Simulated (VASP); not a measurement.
# MnO (Cm) in VASP: further runs

Aim: see how the results for MnO move with the level of theory and the settings. Levels: LDA, PBEsol, r2SCAN. Tasks: single point.

Everything below comes from runs of VASP 6.6.1. Logs are shortened: lines on timing, memory, paths and dates and some standing lists are left out, and cuts for length are marked.

## (1) The cell of the first run

Symmetry: Cm, No. 8, monoclinic system. Conventional cell: a = 6.021 Å, b = 3.479 Å, c = 3.486 Å, α = 90.00°, β = 125.23°, γ = 90.00°. Mn (site symmetry m) has 4 O at 2.13 Å within 2.8 Å. O (site symmetry m) has 4 Mn at 2.13 Å within 2.8 Å.

## (2) Single point, LDA, collinear spin, ferromagnetic start (14.91 Å³/atom)

Contents of INCAR:

```
PREC = Accurate
ENCUT = 520
EDIFF = 1E-6
ISMEAR = -1
SIGMA = 0.05
LREAL = False
LASPH = True
NELM = 150
ALGO = Normal
ISIF = 2
LWAVE = False
LCHARG = False
ISPIN = 2
MAGMOM = 4 0
LORBIT = 11
LMAXMIX = 4
GGA = CA
NBANDS = 20
```

Contents of KPOINTS:

```
regular mesh
0
Gamma
  9 9 9
```

Contents of POSCAR:

```
MnO
1.0
    3.0103939679     -1.7395758314      0.0000000000
    3.0103939679      1.7395758314      0.0000000000
   -2.0107452843      0.0000000000      2.8472912409
Mn O
1 1
Direct
    0.5001990000      0.5001990000      0.5006650000
    0.7498025000      0.7498025000      0.2493360000
```

Potentials or basis: VASP PAW LDA potentials, release 64 (Mn_pv, O).

Started as:

```bash
$ cat potpaw_LDA.64/Mn_pv/POTCAR potpaw_LDA.64/O/POTCAR > POTCAR
$ mpirun -np 1 vasp_std > vasp.out
```

OUTCAR:

```text
PREC = Accurate
   ENCUT = 520
   EDIFF = 1E-6
   ISMEAR = -1
   LREAL = False
   LASPH = True
   NELM = 150
   ISIF = 2
   ISPIN = 2
   LORBIT = 11
   GGA = CA

 ion  position               nearest neighbor table
   1  0.500  0.500  0.501-   2 2.13   2 2.13   2 2.13   2 2.13
   2  0.750  0.750  0.249-   1 2.13   1 2.13   1 2.13   1 2.13

  LATTYP: Found a base centered monoclinic cell.
 ALAT       =     6.0207879358
 B/A-ratio  =     0.5778565364
 C/A-ratio  =     0.5789455757
 COS(beta)  =    -0.5768541066

  Lattice vectors:

 A1 = (   3.0103939679,  -1.7395758314,   0.0000000000)
 A2 = (   3.0103939679,   1.7395758314,   0.0000000000)
 A3 = (  -2.0107452843,   0.0000000000,   2.8472912409)

Analysis of symmetry for initial positions (statically):
=====================================================================
 Subroutine PRICEL returns:
 Original cell was already a primitive cell.

 Routine SETGRP: Setting up the symmetry group for a
 base centered monoclinic supercell.

 Subroutine GETGRP returns: Found  2 space group operations
 (whereof  2 operations were pure point group operations)
 out of a pool of  4 trial point group operations.

The static configuration has the point symmetry C_1h.

Analysis of symmetry for dynamics (positions and initial velocities):
=====================================================================
 Subroutine PRICEL returns:
 Original cell was already a primitive cell.

 Routine SETGRP: Setting up the symmetry group for a
 base centered monoclinic supercell.

 Subroutine GETGRP returns: Found  2 space group operations
 (whereof  2 operations were pure point group operations)
 out of a pool of  4 trial point group operations.

The dynamic configuration has the point symmetry C_1h.

Analysis of structural, dynamic, and magnetic symmetry:
=====================================================================
 Subroutine PRICEL returns:
 Original cell was already a primitive cell.

 Routine SETGRP: Setting up the symmetry group for a
 base centered monoclinic supercell.

 Subroutine GETGRP returns: Found  2 space group operations
 (whereof  2 operations were pure point group operations)
 out of a pool of  4 trial point group operations.

The overall configuration has the point symmetry C_1h.

 Subroutine INISYM returns: Found  2 space group operations
 (whereof  2 operations are pure point group operations),
 and found     1 'primitive' translations

----------------------------------------------------------------------------------------

                                     Primitive cell

  volume of cell :      29.8214

  direct lattice vectors                    reciprocal lattice vectors
     3.010393968 -1.739575831  0.000000000     0.166091218 -0.287426389  0.117292930
     3.010393968  1.739575831  0.000000000     0.166091218  0.287426389  0.117292930
    -2.010745284  0.000000000  2.847291241     0.000000000  0.000000000  0.351210999

  length of vectors
     3.476865818  3.476865818  3.485708538     0.352076488  0.352076488  0.351210999

  position of ions in fractional coordinates (direct lattice)
     0.500199000  0.500199000  0.500665000
     0.749802500  0.749802500  0.249336000

  ion indices of the primitive-cell ions
   primitive index   ion index
                 1           1
                 2           2

----------------------------------------------------------------------------------------

 KPOINTS: regular mesh

Automatic generation of k-mesh.
 Grid dimensions read from file:
 generate k-points for:    9    9    9

 Generating k-lattice:

  Cartesian coordinates                     Fractional coordinates (reciprocal lattice)
     0.018454580 -0.031936265  0.013032548     0.111111111 -0.000000000  0.000000000
     0.018454580  0.031936265  0.013032548    -0.000000000  0.111111111  0.000000000
     0.000000000  0.000000000  0.039023444     0.000000000  0.000000000  0.111111111

  Length of vectors
     0.039119610  0.039119610  0.039023444

  Shift w.r.t. Gamma in fractional coordinates (k-lattice)
     0.000000000  0.000000000  0.000000000

 Subroutine IBZKPT returns following result:
 ===========================================

 Found    205 irreducible k-points:

 Following reciprocal coordinates:
            Coordinates               Weight
  0.000000  0.000000  0.000000      1.000000
  0.111111 -0.000000  0.000000      4.000000
  0.222222  0.000000 -0.000000      4.000000
  0.333333  0.000000  0.000000      4.000000
  0.444444  0.000000 -0.000000      4.000000
  0.111111  0.111111  0.000000      2.000000
[... 16 lines left out ...]
 -0.333333  0.333333  0.000000      2.000000
  0.444444  0.444444  0.000000      2.000000
 [... further k-points ...]
   k-points           NKPTS =    205   k-points in BZ     NKDIM =    205   number of bands    NBANDS=     20
   number of dos      NEDOS =    301   number of ions     NIONS =      2
   total plane-waves  NPLWV =  21952
   dimension x,y,z NGX =    28 NGY =   28 NGZ =   28
   dimension x,y,z NGXF=    56 NGYF=   56 NGZF=   56
   ions per type =               1   1
   NGX,Y,Z   is equivalent  to a cutoff of  13.39, 13.39, 13.35 a.u.
   NGXF,Y,Z  is equivalent  to a cutoff of  26.78, 26.78, 26.71 a.u.
 SYSTEM =  unknown system
   PREC   = accura    normal or accurate (medium, high low for compatibility)
   ISTART =      0    job   : 0-new  1-cont  2-samecut
   ICHARG =      2    charge: 1-file 2-atom 10-const
   ISPIN  =      2    spin polarized calculation?
   LNONCOLLINEAR =      F non collinear calculations
   LSORBIT =      F    spin-orbit coupling
   LASPH  =      T    aspherical Exc in radial PAW
   ENCUT  =  520.0 eV  38.22 Ry    6.18 a.u.   6.46  6.46  6.48*2*pi/ulx,y,z
   NELM   =    150;   NELMIN=  2; NELMDL= -5     # of ELM steps
   EDIFF  = 0.1E-05   stopping-criterion for ELM
   LREAL  =      F    real-space projection
   EDIFFG = 0.1E-04   stopping-criterion for IOM
   NSW    =      0    number of steps for IOM
   IBRION =     -1    ionic relax: 0-MD 1-quasi-New 2-CG
   NFREE  =      0    steps in history (QN), initial steepest desc. (CG)
   ISIF   =      2    stress and relaxation
   ISYM   =      2    0-nonsym 1-usesym 2-fastsym
   POTIM  = 0.5000    time-step for ionic-motion
   TEBEG  =    0.0;   TEEND  =   0.0 temperature during run
   PSTRESS=    0.0 pullay stress
   NELECT =      19.0000    total number of electrons
   NUPDOWN=      -1.0000    fix difference up-down
   EMIN   =  10.00;   EMAX   =-10.00  energy-range for DOS
   EFERMI =   0.00;   METHOD = LEGACY
   ISMEAR =    -1;   SIGMA  =   0.05  broadening in eV -4-tet -1-fermi 0-gaus
   EFERMI_NEDOS =   21; number of points for ismear=-14 and -15
   IALGO  =     38    algorithm
   IMIX   =      4    mixing-type and parameters
     AMIX     =   0.40;   BMIX     =  1.00
     AMIX_MAG =   1.60;   BMIX_MAG =  1.00
  volume/ion in A,a.u.               =      14.91       100.62
  Fermi-wavevector in a.u.,A,eV,Ry     =   1.408693  2.662045 26.999636  1.984417
  Thomas-Fermi vector in A             =   2.530825
   LORBIT       =     11    0 simple, 1 ext, 2 COOP (PROOUT), +10 PAW based schemes
   GGA     = CA    functional components
   LHFCALC =     F    Hartree Fock is set to
   AEXX    =    0.0000 exact exchange contribution
   IVDW    =     0    specifies the selected vdW correction
   LEPSILON=     F    determine dielectric tensor
   LRPA    =     F    only Hartree local field effects (RPA)
 spin polarized calculation
  energy-cutoff  :      520.00
  volume of cell :       29.82
 maximum number of plane-waves:       829
 NGX is ok and might be reduce to    28
   NGX = 13   NGY = 13   NGZ = 13

 number of electron      18.9999994 magnetization       4.9874649

 Free energy of the ion-electron system (eV)
  ---------------------------------------------------
  ext. energy  EPLUGINS =         0.00000000
  ---------------------------------------------------
  free energy    TOTEN  =       -17.21382312 eV

  energy without entropy =      -17.21076281  energy(sigma->0) =      -17.21229297

 E-fermi :   4.1571     XC(G=0): -10.5355

 val. band max:        4.1125745332   @ k =  -0.1111  -0.1111   0.1111
 cond. band min:       4.1701994067   @ k =   0.0000   0.0000   0.0000
 fundamental gap:      0.0576248736
 Fermi energy:         4.1570897668

 spin component 1

 k-point     1 :       0.0000    0.0000    0.0000
  band No.  band energies     occupation
      1     -45.6907      1.00000
      2     -45.6902      1.00000
      3     -45.6893      1.00000
      4     -14.5877      1.00000
      5      -1.3192      1.00000
      6      -1.3074      1.00000
[... 12 lines left out ...]
     19      20.6033      0.00000
     20      20.6785      0.00000
[... 507 lines left out ...]
 k-point    24 :       0.4444    0.4444    0.0000
  band No.  band energies     occupation
      1     -45.7096      1.00000
      2     -45.6975      1.00000
      3     -45.6969      1.00000
      4     -14.0902      1.00000
      5      -2.2230      1.00000
      6      -0.6060      1.00000
[... 12 lines left out ...]
     19      24.8345      0.00000
     20      27.6918      0.00000

 [... further k-points ...]

 spin component 2

 k-point     1 :       0.0000    0.0000    0.0000
  band No.  band energies     occupation
      1     -41.3395      1.00000
      2     -41.3391      1.00000
      3     -41.3380      1.00000
      4     -14.1324      1.00000
      5      -0.0537      1.00000
      6      -0.0404      1.00000
[... 12 lines left out ...]
     19      21.8672      0.00000
     20      21.8884      0.00000
[... 507 lines left out ...]
 k-point    24 :       0.4444    0.4444    0.0000
  band No.  band energies     occupation
      1     -41.3652      1.00000
      2     -41.3488      1.00000
      3     -41.3480      1.00000
      4     -13.6428      1.00000
      5      -1.3221      1.00000
      6       0.1886      1.00000
[... 12 lines left out ...]
     19      25.5618      0.00000
     20      28.6192      0.00000

 [... further k-points ...]

------------------------ aborting loop because EDIFF is reached ----------------------------------------

  FORCE on cell =-STRESS in cart. coord.  units (eV):
  Direction    XX          YY          ZZ          XY          YZ          ZX
  --------------------------------------------------------------------------------------
  -------------------------------------------------------------------------------------
  Total       -2.8722386     -2.8779335     -2.9158347      0.0000000      0.0000000      0.0054618
  in kB     -154.3129965   -154.6189604   -156.6552276      0.0000000      0.0000000      0.2934409
  external PRESSURE =    -155.1957282 kB  Pullay stress =       0.0000000 kB

 VOLUME and BASIS-vectors are now :
 -----------------------------------------------------------------------------
  energy-cutoff  :      520.00
  volume of cell :       29.82
      direct lattice vectors                 reciprocal lattice vectors
     3.010393968 -1.739575831  0.000000000     0.166091218 -0.287426389  0.117292930
     3.010393968  1.739575831  0.000000000     0.166091218  0.287426389  0.117292930
    -2.010745284  0.000000000  2.847291241     0.000000000  0.000000000  0.351210999

 POSITION                                       TOTAL-FORCE (eV/Angst)
 -----------------------------------------------------------------------------------
      2.00488      0.00000      1.42554         0.000688      0.000000     -0.004316
      4.01305      0.00000      0.70993        -0.000688      0.000000      0.004316
 -----------------------------------------------------------------------------------
    total drift:                               -0.000023      0.000000      0.000374

  FREE ENERGIE OF THE ION-ELECTRON SYSTEM (eV)
  ---------------------------------------------------
  free  energy   TOTEN  =       -17.2138231214 eV

  energy  without entropy=      -17.2107628148  energy(sigma->0) =      -17.21229297

 total charge

# of ion       s       p       d       tot
------------------------------------------
    1        0.223   6.183   4.916  11.323
    2        1.542   3.378   0.000   4.920
--------------------------------------------------
tot          1.766   9.561   4.916  16.243

 magnetization (x)

# of ion       s       p       d       tot
------------------------------------------
    1        0.032   0.046   4.322   4.400
    2        0.017   0.178   0.000   0.195
--------------------------------------------------
tot          0.049   0.224   4.322   4.595
```

It took 4.3 min on 1 thread of Intel Xeon Platinum 8259CL at 2.50GHz (Skylake/Cascade Lake), shared host; peak memory 0.29 GiB.

What came out:

- Free energy: -17.2138 eV
- Pressure: -15.5 GPa
- Largest force: 0.004 eV/Å
- Band gap on the k mesh: zero (filled and empty bands overlap)
- Net moment: 4.99 μB per cell
- Site moments: Mn +4.40; O +0.20 μB
- Valence electrons inside the program's atomic spheres: Mn 11.32; O 4.92

Forces on the atoms (eV/Å):
```
Mn   0.001  0.000 -0.004
O   -0.001  0.000  0.004
```

Stress tensor (GPa, compression positive):
```
-15.43   0.00   0.03
  0.00 -15.46   0.00
  0.03   0.00 -15.67
```

Caveat: the cell stands under tension; a cell with one magnetic atom can't hold antiferromagnetic order, which such compounds often take; semilocal functionals often make such compounds metallic where correlation or magnetic order opens a gap, which also shifts bond lengths. With open d or f shells a metallic result of LDA can be an artefact of self-interaction; +U or a hybrid may open a gap.

(Part 1 of 3 ends here.)
